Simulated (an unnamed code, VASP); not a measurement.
CaO in VASP and in the unnamed code

```
Ca O
1.0
     0.00000    3.19602    3.19602
     3.19602    0.00000    3.19602
     3.19602    3.19602    0.00000
Ca O
2 2
Direct
  0.50000 0.50000 0.50000
  0.75000 0.75000 0.75000
  0.00000 0.00000 0.00000
  0.25000 0.25000 0.25000
```

Change from the starting cell: species swapped into the LiGa type (Fd-3m, No. 227).

Alike in both runs: task relaxation of cell and atoms; functional PBE; k mesh 6 × 6 × 6; occupations gaussian, width 0.1 eV; no spin polarisation.

```csv
,VASP,unnamed code
version,VASP 6.6.1,unnamed code
potentials or method,"VASP PAW PBE potentials, release 64 (Ca_sv, O), cutoff 600 eV","scalar-relativistic, plane waves, PAW"
valence electrons in the cell,32,32
```

|  | VASP | unnamed code | unnamed code less VASP |
| --- | --- | --- | --- |
| gap on the k mesh at the Fermi level, each at its own relaxed structure (eV) | 1.42 | 1.42 | -0.001 |
| relaxed volume (Å³/atom) | 13.15 | 13.05 | -0.105 |
| relaxed cell length with the largest relative difference (Å) | 4.206 | 4.195 | -0.0112 |

Noted on VASP's run: the volume moved by over 15 %.

Run times:

- unnamed code: 22 s of wall time on 1 thread of an AMD EPYC (Zen 3), started by `dft run input.yaml --threads 1 --pin off --max-ram 2560MiB --backend cpu --events-out ev --progress --plain --runs-dir out`.

Each run was timed once on a host shared with other jobs, which can slow it. The unnamed code's time covers its whole relaxation, of 7 steps. The unnamed code was a development build. These times show the scale of the cost.
